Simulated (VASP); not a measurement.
RaF2, 3 atoms in the cell. It takes space group I4/mmm (No. 139, tetragonal). Conventional cell: a = 3.749 Å, b = 3.749 Å, c = 9.176 Å, α = 90.00°, β = 90.00°, γ = 90.00°. Ra (site symmetry 4/mmm) has 10 F at 3.05 to 3.08 Å and 4 Ra at 3.75 Å within 4.0 Å. Within 4.0 Å of F (site symmetry 4mm) lie 9 F at 3.02 to 3.75 Å and 5 Ra at 3.05 to 3.08 Å. 

| Quantity | Value |
| --- | --- |
| Program | VASP 6.6.1 |
| Task | single point |
| Functional | PBE |
| Potentials or basis | VASP PAW PBE potentials, release 64 (Ra_sv, F) |
| Cutoff | 520 eV |
| k mesh | 8 × 8 × 8 |
| Occupations | gaussian, width 0.05 eV |
| Spin | no spin polarisation |
| Dipole correction | no |
| Further INCAR settings | ALGO = Normal; EDIFF = 1e-07; NBANDS = 19 |

Potentials or basis: VASP PAW PBE potentials, release 64 (Ra_sv, F).

Command:

```bash
$ cat potpaw_PBE.64/Ra_sv/POTCAR potpaw_PBE.64/F/POTCAR > POTCAR
$ mpirun -np 1 vasp_std > vasp.out
```

Hardware: 1 thread of Intel(R) Xeon(R) 6975P-C (Granite Rapids) (shared host).

Question: How long does it take, and how much memory?

Answer: Run time: 2.2 min on 1 thread of Intel(R) Xeon(R) 6975P-C (Granite Rapids), on a shared host, peak memory 0.29 GiB. Counts: scf iterations 16, k points 59.
